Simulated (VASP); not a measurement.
# SiPd3Pt (P6/mmm) in VASP: single point with PBE

Aim: the single point of SiPd3Pt with PBE.

Everything below comes from runs of VASP 6.6.1. Logs are shortened: lines on timing, memory, paths and dates and some standing lists are left out, and cuts for length are marked.

## (1) The cell of the first run

The structure is hexagonal, space group P6/mmm (No. 191). Conventional cell: a = 5.165 Å, b = 5.165 Å, c = 4.487 Å, α = 90.00°, β = 90.00°, γ = 120.00°. Within 3.0 Å of Si (site symmetry 6/mmm) lie 2 Pt at 2.24 Å and 6 Pd at 2.58 Å. Pd (site symmetry mmm) has 2 Si at 2.58 Å and 4 Pd at 2.58 Å and 4 Pt at 3.42 Å within 3.5 Å. Within 3.0 Å of Pt (site symmetry 6/mmm) lie 2 Si at 2.24 Å.

The cell was generated, and may not be a known phase.

## (2) Single point, PBE, collinear spin

Input file INCAR:

```
SYSTEM = SiPd3Pt
PREC     = Accurate       ! precision mode
ENCUT    = 630            ! plane-wave cutoff, eV
EDIFF    = 1E-6           ! SCF threshold, eV
ISMEAR   = 0              ! smearing method
SIGMA    = 0.1            ! smearing width, eV
LREAL    = .False.        ! projectors in reciprocal space
LASPH    = .True.         ! aspherical terms in the spheres
NELM     = 200            ! most SCF steps
ALGO     = Normal         ! electronic algorithm
ISIF     = 2              ! what is computed and relaxed
LWAVE    = .False.        ! write WAVECAR
LCHARG   = .False.        ! write CHGCAR
ISPIN    = 2              ! spin polarisation
MAGMOM   = 0 1 1 1 0      ! initial moments
LORBIT   = 11             ! projections on sites
LMAXMIX  = 4              ! l up to which the mixer works
GGA      = PE             ! functional
NBANDS   = 50             ! bands
GGA_COMPAT= .False.
```

Input file KPOINTS:

```
Automatic mesh
0
Gamma
  6 6 4
  0 0 0
```

Input file POSCAR:

```
SiPd3Pt
1.0
    5.1650152737      0.0000000000      0.0000000000
   -2.5825076369      4.4730344380      0.0000000000
    0.0000000000      0.0000000000      4.4872177375
Si Pd Pt
1 3 1
Direct
    0.0000000000      0.0000000000      0.0000000000
    0.5000000000      0.0000000000      0.0000000000
    0.0000000000      0.5000000000      0.0000000000
    0.5000000000      0.5000000000      0.0000000000
    0.0000000000      0.0000000000      0.5000000000
```

Potentials or basis: VASP PAW PBE potentials, release 64 (Si, Pd_sv_GW, Pt_sv_GW).

Started as:

```bash
cat potpaw_PBE.64/Si/POTCAR potpaw_PBE.64/Pd_sv_GW/POTCAR potpaw_PBE.64/Pt_sv_GW/POTCAR > POTCAR
mpirun -np 1 vasp_std > vasp.out
```

OUTCAR:

```text
SYSTEM = SiPd3Pt
   PREC = Accurate
   ENCUT = 630
   EDIFF = 1E-6
   ISMEAR = 0
   LREAL = .False.
   LASPH = .True.
   NELM = 200
   ISIF = 2
   ISPIN = 2
   LORBIT = 11
   GGA = PE

 ion  position               nearest neighbor table
   1  0.000  0.000  0.000-   5 2.24   5 2.24   2 2.58   2 2.58   4 2.58   4 2.58   3 2.58   3 2.58

   2  0.500  0.000  0.000-   1 2.58   1 2.58   3 2.58   3 2.58   4 2.58   4 2.58
   3  0.000  0.500  0.000-   4 2.58   4 2.58   2 2.58   2 2.58   1 2.58   1 2.58
   4  0.500  0.500  0.000-   3 2.58   3 2.58   1 2.58   1 2.58   2 2.58   2 2.58
   5  0.000  0.000  0.500-   1 2.24   1 2.24

  LATTYP: Found a hexagonal cell.
 ALAT       =     5.1650152737
 C/A-ratio  =     0.8687714362

  Lattice vectors:

 A1 = (   5.1650152737,   0.0000000000,   0.0000000000)
 A2 = (  -2.5825076369,   4.4730344380,   0.0000000000)
 A3 = (   0.0000000000,   0.0000000000,   4.4872177375)

Analysis of symmetry for initial positions (statically):
=====================================================================
 Subroutine PRICEL returns:
 Original cell was already a primitive cell.

 Routine SETGRP: Setting up the symmetry group for a
 hexagonal supercell.

 Subroutine GETGRP returns: Found 24 space group operations
 (whereof 24 operations were pure point group operations)
 out of a pool of 24 trial point group operations.

The static configuration has the point symmetry D_6h.

Analysis of symmetry for dynamics (positions and initial velocities):
=====================================================================
 Subroutine PRICEL returns:
 Original cell was already a primitive cell.

 Routine SETGRP: Setting up the symmetry group for a
 hexagonal supercell.

 Subroutine GETGRP returns: Found 24 space group operations
 (whereof 24 operations were pure point group operations)
 out of a pool of 24 trial point group operations.

The dynamic configuration has the point symmetry D_6h.

Analysis of structural, dynamic, and magnetic symmetry:
=====================================================================
 Subroutine PRICEL returns:
[... 136 lines left out ...]
   GGA     = PE    functional components
   LHFCALC =     F    Hartree Fock is set to
   AEXX    =    0.0000 exact exchange contribution
   IVDW    =     0    specifies the selected vdW correction
   LEPSILON=     F    determine dielectric tensor
   LRPA    =     F    only Hartree local field effects (RPA)
 spin polarized calculation
 Gauss-broadening in eV      SIGMA  =   0.10
  energy-cutoff  :      630.00
  volume of cell :      103.67
 maximum number of plane-waves:      3750
   NGX = 21   NGY = 21   NGZ = 19

 number of electron      76.0000013 magnetization      -0.5560322

 number of electron      76.0000013 magnetization       0.0007886

 Free energy of the ion-electron system (eV)
  ---------------------------------------------------
  ext. energy  EPLUGINS =         0.00000000
  ---------------------------------------------------
  free energy    TOTEN  =       -21.15948210 eV

  energy without entropy =      -21.14858896  energy(sigma->0) =      -21.15403553

 E-fermi :   4.8502     XC(G=0): -10.7436

 val. band max:        4.8439491359   @ k =   0.3333   0.3333   0.5000
 cond. band min:       4.9313219289   @ k =   0.3333   0.0000   0.2500
 fundamental gap:      0.0873727930
 Fermi energy:         4.8501626528

 spin component 1

 k-point     1 :       0.0000    0.0000    0.0000
  band No.  band energies     occupation
      1     -92.9863      1.00000
      2     -79.0292      1.00000
      3     -78.9649      1.00000
      4     -78.9649      1.00000
      5     -47.6882      1.00000
      6     -46.9077      1.00000
[... 1102 lines left out ...]
     49      15.8992      0.00000
     50      16.1500      0.00000
 Fermi energy:         4.8501626528

 spin component 2

 k-point     1 :       0.0000    0.0000    0.0000
  band No.  band energies     occupation
      1     -92.9864      1.00000
      2     -79.0290      1.00000
      3     -78.9647      1.00000
      4     -78.9647      1.00000
      5     -47.6882      1.00000
      6     -46.9078      1.00000
[... 1102 lines left out ...]
     49      15.9013      0.00000
     50      16.1501      0.00000

------------------------ aborting loop because EDIFF is reached ----------------------------------------

  FORCE on cell =-STRESS in cart. coord.  units (eV):
  Direction    XX          YY          ZZ          XY          YZ          ZX
  --------------------------------------------------------------------------------------
  -------------------------------------------------------------------------------------
  Total       -0.2478151     -0.2478151     -0.1742419      0.0000000      0.0000000      0.0000000
  in kB       -3.8298990     -3.8298990     -2.6928498      0.0000000      0.0000000      0.0000000
  external PRESSURE =      -3.4508826 kB  Pullay stress =       0.0000000 kB

 VOLUME and BASIS-vectors are now :
 -----------------------------------------------------------------------------
  energy-cutoff  :      630.00
  volume of cell :      103.67
      direct lattice vectors                 reciprocal lattice vectors
     5.165015274  0.000000000  0.000000000     0.193610270  0.111780941  0.000000000
    -2.582507637  4.473034438  0.000000000     0.000000000  0.223561883  0.000000000
     0.000000000  0.000000000  4.487217737     0.000000000  0.000000000  0.222855243

 POSITION                                       TOTAL-FORCE (eV/Angst)
 -----------------------------------------------------------------------------------
      0.00000      0.00000      0.00000         0.000000      0.000000      0.000000
      2.58251      0.00000      0.00000        -0.000000      0.000000      0.000000
     -1.29125      2.23652      0.00000        -0.000000      0.000000      0.000000
      1.29125      2.23652      0.00000        -0.000000      0.000000      0.000000
      0.00000      0.00000      2.24361         0.000000      0.000000      0.000000
 -----------------------------------------------------------------------------------
    total drift:                                0.000000      0.000000     -0.000000

  FREE ENERGIE OF THE ION-ELECTRON SYSTEM (eV)
  ---------------------------------------------------
  free  energy   TOTEN  =       -21.1594820984 eV

  energy  without entropy=      -21.1485889569  energy(sigma->0) =      -21.15403553

 total charge

# of ion       s       p       d       f       tot
--------------------------------------------------
    1        0.764   0.859   0.000   0.000   1.623
    2        2.141   6.055   7.515   0.010  15.722
    3        2.141   6.055   7.515   0.010  15.722
    4        2.141   6.055   7.515   0.010  15.722
    5        4.141   6.041   7.646   0.009  17.837
--------------------------------------------------
tot         11.328  25.067  30.190   0.040  66.625

 magnetization (x)

# of ion       s       p       d       f       tot
--------------------------------------------------
    1        0.000   0.000   0.000   0.000   0.000
    2        0.000  -0.000   0.000  -0.000   0.000
    3        0.000  -0.000   0.000  -0.000   0.000
    4        0.000  -0.000   0.000  -0.000   0.000
    5        0.000   0.000  -0.000   0.000   0.000
--------------------------------------------------
tot          0.000   0.000   0.000   0.000   0.000
```

OSZICAR:

```text
N       E                     dE             d eps       ncg     rms          rms(c)
DAV:   1     0.181507473222E+04    0.18151E+04   -0.47224E+04  4376   0.198E+03
DAV:   2     0.168474303927E+03   -0.16466E+04   -0.15509E+04  4440   0.938E+02
DAV:   3    -0.160160692385E+02   -0.18449E+03   -0.17395E+03  6864   0.307E+02
[... 10 lines left out ...]
DAV:  14    -0.211596193283E+02   -0.27302E-05   -0.80976E-04  6444   0.330E-01    0.346E-01
DAV:  15    -0.211594820692E+02    0.13726E-03   -0.47924E-04  6846   0.232E-01    0.121E-01
DAV:  16    -0.211594833320E+02   -0.12628E-05   -0.17257E-04  6524   0.800E-02    0.496E-02
DAV:  17    -0.211594836596E+02   -0.32763E-06   -0.22523E-05  5546   0.483E-02    0.363E-02
DAV:  18    -0.211594821686E+02    0.14911E-05   -0.24892E-06  3580   0.185E-02    0.162E-02
DAV:  19    -0.211594820984E+02    0.70198E-07   -0.85477E-07  2716   0.930E-03
   1 F= -.21159482E+02 E0= -.21154036E+02  d E =-.108931E-01  mag=    -0.0003
```

Run time: 7.7 min. Hardware: 1 thread of Intel Xeon Platinum 8259CL at 2.50GHz (Skylake/Cascade Lake), shared host; peak memory 0.46 GiB.

What came out:

```yaml
Free_energy: -21.1595 eV
Pressure: -0.3 GPa
Band_gap_on_the_k_mesh: zero (filled and empty bands overlap)
Net_moment: 0.00 μB per cell
Valence_electrons_inside_the_program's_atomic_spheres: Si 1.62; Pd 15.72; Pt 17.84
```

Stress tensor (GPa, compression positive):
```
-0.38  0.00  0.00
 0.00 -0.38  0.00
 0.00  0.00 -0.27
```

Caveat: spin-orbit coupling is left out, which moves the levels of the heavy elements.

The gap in the log of VASP goes by the Fermi energy; the results here count the filled bands.